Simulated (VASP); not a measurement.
# Ti2Si3 (P4/mmm) in VASP: further runs

Ti2Si3 is run at these levels: PBE; tasks: single point.

All numbers are computed with VASP 6.6.1; they aren't measurements. Logs are shortened: lines on timing, memory, paths and dates and some standing lists are left out, and cuts for length are marked.

## (1) The cell of the first run

It takes space group P4/mmm (No. 123, tetragonal). The conventional cell has a = 3.494 Å, b = 3.494 Å, c = 7.186 Å, α = 90.00°, β = 90.00°, γ = 90.00°. Ti (site symmetry 4mm) has 1 Si at 1.49 Å within 2.0 Å. Si (site symmetry mmm) has 2 Si at 1.75 Å and 4 Ti at 2.30 Å within 2.3 Å. Within 2.0 Å of Si (site symmetry 4/mmm) lie 2 Ti at 1.49 Å and 4 Si at 1.75 Å.

The cell was generated, and may not be a known phase.

## (2) Single point, PBE

INCAR reads:

```
SYSTEM = Ti2Si3
  PREC = Accurate
  ENCUT = 500
  EDIFF = 1E-6
  ISMEAR = 0
  SIGMA = 0.1
  LREAL = .FALSE.
  LASPH = .TRUE.
  NELM = 120
  ALGO = Normal
  ISIF = 2
  LWAVE = .FALSE.
  LCHARG = .FALSE.
  GGA = PE
  NBANDS = 26
  GGA_COMPAT = .FALSE.
```

KPOINTS reads:

```
regular mesh
0
G
  6 6 4
  0 0 0
```

POSCAR reads:

```
Ti2Si3
1.0
    3.4936236500      0.0000000000      0.0000000000
    0.0000000000      3.4936236500      0.0000000000
    0.0000000000      0.0000000000      7.1858481600
Ti Si
2 3
Direct
    0.0000000000      0.0000000000      0.2925298100
    0.0000000000      0.0000000000      0.7074701900
    0.5000000000      0.0000000000      0.5000000000
    0.0000000000      0.5000000000      0.5000000000
    0.0000000000      0.0000000000      0.5000000000
```

Potentials or basis: VASP PAW PBE potentials, release 64 (Ti_sv, Si).

Started as:

```bash
$ cat potpaw_PBE.64/Ti_sv/POTCAR potpaw_PBE.64/Si/POTCAR > POTCAR
$ mpirun -np 1 vasp_std > vasp.out
```

OUTCAR:

```text
SYSTEM = Ti2Si3
   PREC = Accurate
   ENCUT = 500
   EDIFF = 1E-6
   ISMEAR = 0
   LREAL = .FALSE.
   LASPH = .TRUE.
   NELM = 120
   ISIF = 2
   GGA = PE

 ion  position               nearest neighbor table
   1  0.000  0.000  0.293-   5 1.49   4 2.30   3 2.30   4 2.30   3 2.30
   2  0.000  0.000  0.707-   5 1.49   4 2.30   3 2.30   4 2.30   3 2.30
   3  0.500  0.000  0.500-   5 1.75   5 1.75   1 2.30   1 2.30   2 2.30   2 2.30   4 2.47   4 2.47
                             4 2.47   4 2.47
   4  0.000  0.500  0.500-   5 1.75   5 1.75   1 2.30   1 2.30   2 2.30   2 2.30   3 2.47   3 2.47
                             3 2.47   3 2.47
   5  0.000  0.000  0.500-   1 1.49   2 1.49   3 1.75   4 1.75   4 1.75   3 1.75

 -----------------------------------------------------------------------------
|                                                                             |
|           W    W    AA    RRRRR   N    N  II  N    N   GGGG   !!!           |
|           W    W   A  A   R    R  NN   N  II  NN   N  G    G  !!!           |
|           W    W  A    A  R    R  N N  N  II  N N  N  G       !!!           |
|           W WW W  AAAAAA  RRRRR   N  N N  II  N  N N  G  GGG   !            |
|           WW  WW  A    A  R   R   N   NN  II  N   NN  G    G                |
|           W    W  A    A  R    R  N    N  II  N    N   GGGG   !!!           |
|                                                                             |
|     The distance between some ions is very small. Please check the          |
|     nearest-neighbor list in the OUTCAR file.                               |
|     I HOPE YOU KNOW WHAT YOU ARE DOING!                                     |
|                                                                             |
 -----------------------------------------------------------------------------

  LATTYP: Found a simple tetragonal cell.
 ALAT       =     3.4936236500
 C/A-ratio  =     2.0568466669

  Lattice vectors:

 A1 = (   3.4936236500,   0.0000000000,   0.0000000000)
 A2 = (   0.0000000000,   3.4936236500,   0.0000000000)
 A3 = (   0.0000000000,   0.0000000000,   7.1858481600)

Analysis of symmetry for initial positions (statically):
=====================================================================
 Subroutine PRICEL returns:
 Original cell was already a primitive cell.

 Routine SETGRP: Setting up the symmetry group for a
 simple tetragonal supercell.

 Subroutine GETGRP returns: Found 16 space group operations
 (whereof 16 operations were pure point group operations)
 out of a pool of 16 trial point group operations.

The static configuration has the point symmetry D_4h.

Analysis of symmetry for dynamics (positions and initial velocities):
=====================================================================
 Subroutine PRICEL returns:
 Original cell was already a primitive cell.

 Routine SETGRP: Setting up the symmetry group for a
 simple tetragonal supercell.

 Subroutine GETGRP returns: Found 16 space group operations
 (whereof 16 operations were pure point group operations)
 out of a pool of 16 trial point group operations.

The dynamic configuration has the point symmetry D_4h.

 Subroutine INISYM returns: Found 16 space group operations
 (whereof 16 operations are pure point group operations),
 and found     1 'primitive' translations

----------------------------------------------------------------------------------------

                                     Primitive cell

  volume of cell :      87.7062

  direct lattice vectors                    reciprocal lattice vectors
     3.493623650  0.000000000  0.000000000     0.286235754  0.000000000  0.000000000
     0.000000000  3.493623650  0.000000000     0.000000000  0.286235754  0.000000000
     0.000000000  0.000000000  7.185848160     0.000000000  0.000000000  0.139162417

  length of vectors
     3.493623650  3.493623650  7.185848160     0.286235754  0.286235754  0.139162417

  position of ions in fractional coordinates (direct lattice)
     0.000000000  0.000000000  0.292529810
     0.000000000  0.000000000  0.707470190
     0.500000000  0.000000000  0.500000000
     0.000000000  0.500000000  0.500000000
     0.000000000  0.000000000  0.500000000

  ion indices of the primitive-cell ions
   primitive index   ion index
                 1           1
                 2           2
                 3           3
                 4           4
                 5           5

----------------------------------------------------------------------------------------

 KPOINTS: regular mesh

Automatic generation of k-mesh.
 Grid dimensions read from file:
 generate k-points for:    6    6    4

 Generating k-lattice:

  Cartesian coordinates                     Fractional coordinates (reciprocal lattice)
     0.047705959  0.000000000  0.000000000     0.166666667  0.000000000  0.000000000
     0.000000000  0.047705959  0.000000000     0.000000000  0.166666667  0.000000000
     0.000000000  0.000000000  0.034790604     0.000000000  0.000000000  0.250000000

  Length of vectors
     0.047705959  0.047705959  0.034790604

  Shift w.r.t. Gamma in fractional coordinates (k-lattice)
     0.000000000  0.000000000  0.000000000

 Subroutine IBZKPT returns following result:
 ===========================================

 Found     30 irreducible k-points:

 Following reciprocal coordinates:
            Coordinates               Weight
  0.000000  0.000000  0.000000      1.000000
  0.166667  0.000000  0.000000      4.000000
  0.333333  0.000000  0.000000      4.000000
  0.500000  0.000000  0.000000      2.000000
  0.166667  0.166667  0.000000      4.000000
  0.333333  0.166667  0.000000      8.000000
[... 16 lines left out ...]
  0.333333  0.000000  0.500000      4.000000
  0.500000  0.000000  0.500000      2.000000
 [... further k-points ...]
   k-points           NKPTS =     30   k-points in BZ     NKDIM =     30   number of bands    NBANDS=     26
   number of dos      NEDOS =    301   number of ions     NIONS =      5
   total plane-waves  NPLWV =  42336
   dimension x,y,z NGX =    28 NGY =   28 NGZ =   54
   dimension x,y,z NGXF=    56 NGYF=   56 NGZF=  108
   ions per type =               2   3
   NGX,Y,Z   is equivalent  to a cutoff of  13.32, 13.32, 12.49 a.u.
   NGXF,Y,Z  is equivalent  to a cutoff of  26.65, 26.65, 24.99 a.u.
 SYSTEM =  Ti2Si3
   PREC   = accura    normal or accurate (medium, high low for compatibility)
   ISTART =      0    job   : 0-new  1-cont  2-samecut
   ICHARG =      2    charge: 1-file 2-atom 10-const
   ISPIN  =      1    spin polarized calculation?
   LNONCOLLINEAR =      F non collinear calculations
   LSORBIT =      F    spin-orbit coupling
   LASPH  =      T    aspherical Exc in radial PAW
   ENCUT  =  500.0 eV  36.75 Ry    6.06 a.u.   6.37  6.37 13.10*2*pi/ulx,y,z
   NELM   =    120;   NELMIN=  2; NELMDL= -5     # of ELM steps
   EDIFF  = 0.1E-05   stopping-criterion for ELM
   LREAL  =      F    real-space projection
   EDIFFG = 0.1E-04   stopping-criterion for IOM
   NSW    =      0    number of steps for IOM
   IBRION =     -1    ionic relax: 0-MD 1-quasi-New 2-CG
   NFREE  =      0    steps in history (QN), initial steepest desc. (CG)
   ISIF   =      2    stress and relaxation
   ISYM   =      2    0-nonsym 1-usesym 2-fastsym
   POTIM  = 0.5000    time-step for ionic-motion
   TEBEG  =    0.0;   TEEND  =   0.0 temperature during run
   PSTRESS=    0.0 pullay stress
   NELECT =      36.0000    total number of electrons
   NUPDOWN=      -1.0000    fix difference up-down
   EMIN   =  10.00;   EMAX   =-10.00  energy-range for DOS
   EFERMI =   0.00;   METHOD = LEGACY
   ISMEAR =     0;   SIGMA  =   0.10  broadening in eV -4-tet -1-fermi 0-gaus
   EFERMI_NEDOS =   21; number of points for ismear=-14 and -15
   IALGO  =     38    algorithm
   IMIX   =      4    mixing-type and parameters
     AMIX     =   0.40;   BMIX     =  1.00
     AMIX_MAG =   1.60;   BMIX_MAG =  1.00
  volume/ion in A,a.u.               =      17.54       118.37
  Fermi-wavevector in a.u.,A,eV,Ry     =   1.216650  2.299135 20.139842  1.480237
  Thomas-Fermi vector in A             =   2.351997
   LORBIT       =      0    0 simple, 1 ext, 2 COOP (PROOUT), +10 PAW based schemes
   GGA     = PE    functional components
   LHFCALC =     F    Hartree Fock is set to
   AEXX    =    0.0000 exact exchange contribution
   IVDW    =     0    specifies the selected vdW correction
   LEPSILON=     F    determine dielectric tensor
   LRPA    =     F    only Hartree local field effects (RPA)
 non-spin polarized calculation
 Gauss-broadening in eV      SIGMA  =   0.10
  energy-cutoff  :      500.00
  volume of cell :       87.71
 maximum number of plane-waves:      2264
 NGX is ok and might be reduce to    28

 number of electron      36.0000001 magnetization

 Free energy of the ion-electron system (eV)
  ---------------------------------------------------
  ext. energy  EPLUGINS =         0.00000000
  ---------------------------------------------------
  free energy    TOTEN  =         7.95046489 eV

  energy without entropy =        7.96587919  energy(sigma->0) =        7.95817204

 E-fermi :   6.8360     XC(G=0):  -9.4430

 val. band max:        6.8348877668   @ k =   0.5000   0.1667   0.2500
 cond. band min:       6.8634453532   @ k =   0.5000   0.0000   0.2500
 fundamental gap:      0.0285575864
 Fermi energy:         6.8360058245

 k-point     1 :       0.0000    0.0000    0.0000
  band No.  band energies     occupation
      1     -49.6665      2.00000
      2     -49.4980      2.00000
      3     -27.4065      2.00000
      4     -26.8898      2.00000
      5     -25.4559      2.00000
      6     -25.4559      2.00000
[... 18 lines left out ...]
     25      10.9839      0.00000
     26      11.0905      0.00000

 k-point     2 :       0.1667    0.0000    0.0000
  band No.  band energies     occupation
      1     -49.6651      2.00000
      2     -49.4969      2.00000
      3     -27.4023      2.00000
      4     -26.8887      2.00000
      5     -25.4808      2.00000
      6     -25.4694      2.00000
[... 18 lines left out ...]
     25      11.2642      0.00000
[... 608 lines left out ...]
     25      10.8560      0.00000
     26      11.7252      0.00000

 k-point    24 :       0.5000    0.0000    0.5000
  band No.  band energies     occupation
      1     -49.6608      2.00000
      2     -49.4938      2.00000
      3     -27.3874      2.00000
      4     -26.8879      2.00000
      5     -25.5544      2.00000
      6     -25.5264      2.00000
[... 18 lines left out ...]
     25      10.9806      0.00000
     26      10.9853      0.00000

 [... further k-points ...]
[... 5 lines left out ...]
  --------------------------------------------------------------------------------------
  -------------------------------------------------------------------------------------
  Total       61.1980446     61.1980446    103.7667168      0.0000000      0.0000000      0.0000000
  in kB     1117.9383496   1117.9383496   1895.5637037      0.0000000      0.0000000      0.0000000
  external PRESSURE =    1377.1468010 kB  Pullay stress =       0.0000000 kB

 VOLUME and BASIS-vectors are now :
 -----------------------------------------------------------------------------
  energy-cutoff  :      500.00
  volume of cell :       87.71
      direct lattice vectors                 reciprocal lattice vectors
     3.493623650  0.000000000  0.000000000     0.286235754  0.000000000  0.000000000
     0.000000000  3.493623650  0.000000000     0.000000000  0.286235754  0.000000000
     0.000000000  0.000000000  7.185848160     0.000000000  0.000000000  0.139162417

 POSITION                                       TOTAL-FORCE (eV/Angst)
 -----------------------------------------------------------------------------------
      0.00000      0.00000      2.10207         0.000000      0.000000    -35.563847
      0.00000      0.00000      5.08377         0.000000      0.000000     35.563847
      1.74681      0.00000      3.59292         0.000000      0.000000      0.000000
      0.00000      1.74681      3.59292         0.000000      0.000000      0.000000
      0.00000      0.00000      3.59292         0.000000      0.000000      0.000000
 -----------------------------------------------------------------------------------
    total drift:                               -0.000000     -0.000000      0.000000

  FREE ENERGIE OF THE ION-ELECTRON SYSTEM (eV)
  ---------------------------------------------------
  free  energy   TOTEN  =         7.9504648873 eV

  energy  without entropy=        7.9658791865  energy(sigma->0) =        7.95817204
```

It took 58 s on 1 thread of Intel Xeon (Emerald Rapids), shared host; peak memory 0.21 GiB.

Results:

```
Free energy            : 7.9505 eV
Pressure               : 137.7 GPa
Largest force          : 35.564 eV/Å
Band gap on the k mesh : zero (bands 18 and 19 overlap by 1.56 eV)
```

Forces in eV/Å, atoms in the order of the input:
```
Ti    0.000   0.000 -35.564
Ti    0.000   0.000  35.564
Si    0.000   0.000   0.000
Si    0.000   0.000   0.000
Si    0.000   0.000   0.000
```

Caveat: atoms lie so close that the PAW spheres overlap strongly, which falsifies energies and pressures; the stress differs along the axes, from 112 to 190 GPa; forces of over 1 eV/Å act on the atoms, so gaps and moduli don't describe the material at rest.

## (3) Single point, PBE, collinear spin

This run uses another cell than the first one, of 27.78 Å³/atom.

INCAR reads:

```
SYSTEM = Ti2Si3
PREC = Accurate
ENCUT = 500
EDIFF = 1E-6
ISMEAR = 0
SIGMA = 0.1
LREAL = .False.
LASPH = .True.
NELM = 200
ALGO = Normal
ISIF = 2
LWAVE = .False.
LCHARG = .True.
ISPIN = 2
MAGMOM = 1 1 0 0 0
LORBIT = 11
LMAXMIX = 4
GGA = PE
LELF = .True.
LVHAR = .True.
NBANDS = 30
GGA_COMPAT = .False.
```

KPOINTS reads:

```
regular mesh
0
Gamma
  4 4 4
  0 0 0
```

POSCAR reads:

```
Ti2Si3
1.0
    4.5386408436      0.0000000000      0.0000000000
    0.0000000000      4.5386408436      0.0000000000
    0.0000000000      0.0000000000      6.7425750698
Ti Si
2 3
Direct
    0.0000000000      0.0000000000      0.1446251882
    0.0000000000      0.0000000000      0.8553748118
    0.5000000000      0.0000000000      0.5000000000
    0.0000000000      0.5000000000      0.5000000000
    0.0000000000      0.0000000000      0.5000000000
```

Potentials or basis: VASP PAW PBE potentials, release 64 (Ti_sv, Si).

Started as:

```bash
$ cat potpaw_PBE.64/Ti_sv/POTCAR potpaw_PBE.64/Si/POTCAR > POTCAR
$ mpirun -np 1 vasp_std > vasp.out
```

It took 2 min on 1 thread of Intel Xeon (Emerald Rapids), shared host; peak memory 0.33 GiB.

It converged, with:

- Free energy: -24.6725 eV
- Pressure: 1.2 GPa
- Largest force: 0.968 eV/Å
- Band gap on the k mesh: zero (filled and empty bands overlap)
- Net moment: 0.00 μB per cell
- Valence electrons inside the program's atomic spheres: Ti 10.53; Si 1.61, 1.77 (each value once)

Forces on the atoms (eV/Å):
```
Ti   0.000  0.000  0.968
Ti   0.000  0.000 -0.968
Si   0.000  0.000  0.000
Si   0.000  0.000  0.000
Si   0.000  0.000  0.000
```

Stress tensor (GPa, compression positive):
```
0.79 0.00 0.00
0.00 0.79 0.00
0.00 0.00 1.93
```

Levels at points of the mesh, in eV from the Fermi level:
Spin up:
```csv
k point,band 14,band 15,band 16,band 17,band 18,band 19,band 20,band 21,band 22,band 23
"(0.00, 0.00, 0.00)",-2.88,-1.34,-0.52,-0.52,0.08,0.37,0.61,1.05,1.38,1.81
"(0.50, 0.00, 0.00)",-1.58,-1.10,-0.57,-0.55,-0.43,0.08,0.71,0.85,1.08,1.23
"(0.50, 0.50, 0.00)",-1.24,-1.24,-0.95,-0.95,-0.15,0.25,0.58,1.42,1.91,2.01
"(0.00, 0.00, 0.50)",-2.23,-1.64,-1.00,-1.00,-0.69,0.66,1.53,1.76,1.86,1.94
"(0.50, 0.00, 0.50)",-1.99,-1.14,-0.97,-0.94,-0.40,0.41,0.67,0.70,1.82,2.14
"(0.50, 0.50, 0.50)",-1.76,-1.76,-0.56,-0.56,-0.18,0.53,0.76,1.40,1.92,2.69
```
Spin down:
| k point | band 14 | band 15 | band 16 | band 17 | band 18 | band 19 | band 20 | band 21 | band 22 | band 23 |
| --- | --- | --- | --- | --- | --- | --- | --- | --- | --- | --- |
| (0.00, 0.00, 0.00) | -2.88 | -1.34 | -0.52 | -0.52 | 0.08 | 0.37 | 0.61 | 1.05 | 1.38 | 1.81 |
| (0.50, 0.00, 0.00) | -1.58 | -1.10 | -0.57 | -0.55 | -0.43 | 0.08 | 0.71 | 0.85 | 1.08 | 1.23 |
| (0.50, 0.50, 0.00) | -1.24 | -1.24 | -0.95 | -0.95 | -0.15 | 0.25 | 0.58 | 1.42 | 1.91 | 2.01 |
| (0.00, 0.00, 0.50) | -2.23 | -1.64 | -1.00 | -1.00 | -0.69 | 0.66 | 1.53 | 1.76 | 1.86 | 1.94 |
| (0.50, 0.00, 0.50) | -1.99 | -1.14 | -0.97 | -0.94 | -0.40 | 0.41 | 0.67 | 0.70 | 1.82 | 2.14 |
| (0.50, 0.50, 0.50) | -1.76 | -1.76 | -0.56 | -0.56 | -0.18 | 0.53 | 0.76 | 1.40 | 1.92 | 2.69 |

Caveat: atoms lie so close that the PAW spheres overlap strongly, which falsifies energies and pressures.

The gap in the log of VASP goes by the Fermi energy; the results here count the filled bands.